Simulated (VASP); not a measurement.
Bi2Se3: electric field gradients with PBEsol

Crystal: Bi2Se3.

```
Bi Se
1.0
     2.13364    1.23186    9.54533
    -2.13364    1.23186    9.54533
     0.00000   -2.46372    9.54533
Bi Se
2 3
Direct
  0.40080 0.40080 0.40080
  0.59920 0.59920 0.59920
  0.00000 0.00000 0.00000
  0.21170 0.21170 0.21170
  0.78830 0.78830 0.78830
```

This cell differs from its parent crystal: equal xx and yy strain of +3 %.

| Property | Result |
| --- | --- |
| Program | VASP 6.6.1 |
| Task | electric field gradients |
| Functional | PBEsol |
| Potentials or basis | VASP PAW PBE potentials, release 64 (Bi_d, Se) |
| Cutoff | 520 eV |
| k mesh | 6 × 6 × 6 |
| Occupations | fermi-dirac, width 0.03 eV |
| Spin | no spin polarisation |
| Dipole correction | no |
| Further INCAR settings | ALGO = Normal; EDIFF = 1e-08; NBANDS = 32 |

```
Pressure                                : -3.6 GPa
Largest force                           : 0.255 eV/Å
Band gap on the k mesh                  : 0.10 eV
Largest electric field gradient by atom : Bi -2.6; Se +53.1, -22.5 (each value once) V/Å²
```

Forces on the atoms (eV/Å):
```
Bi   0.000  0.000 -0.003
Bi   0.000  0.000  0.003
Se   0.000  0.000  0.000
Se   0.000  0.000  0.255
Se   0.000  0.000 -0.255
```

Stress tensor (GPa, compression positive):
```
-3.99  0.00  0.00
 0.00 -3.99  0.00
 0.00  0.00 -2.75
```

Levels at points of the mesh, in eV from the valence-band top:
| k point | band 22 | band 23 | band 24 | band 25 | band 26 | band 27 |
| --- | --- | --- | --- | --- | --- | --- |
| (0.00, 0.00, 0.00) | -1.07 | -1.07 | 0.00 | 0.10 | 1.35 | 1.35 |
| (0.50, 0.00, 0.00) | -1.83 | -1.02 | -0.44 | 0.85 | 1.95 | 2.98 |
| (0.50, 0.50, 0.00) | -1.67 | -1.43 | -0.74 | 1.44 | 2.06 | 2.59 |
| (0.50, 0.50, 0.50) | -1.24 | -1.24 | -0.40 | 0.57 | 1.66 | 1.66 |

Electric field gradients, principal values (V/Å²):
| atom | least | middle | greatest (by size) |
| --- | --- | --- | --- |
| 1 Bi | 1.312 | 1.312 | -2.624 |
| 2 Bi | 1.312 | 1.312 | -2.624 |
| 3 Se | -26.542 | -26.542 | 53.084 |
| 4 Se | 11.240 | 11.240 | -22.481 |
| 5 Se | 11.240 | 11.240 | -22.481 |

Run time: 16 min on 1 thread of Oxide Virtual Turin-like Processor (shared host), peak memory 0.91 GiB.

Caveat: the cell differs from its parent crystal (equal xx and yy strain of +3 %); the cell stands under tension; without QUAD_EFG the Cq values of the log hold for a quadrupole moment of 1 mb, not for the nuclei; the PAW data sets were made with another functional, which shifts forces and pressure a little; spin-orbit coupling is left out, which moves the levels of the heavy elements. A k mesh can miss the band edges.
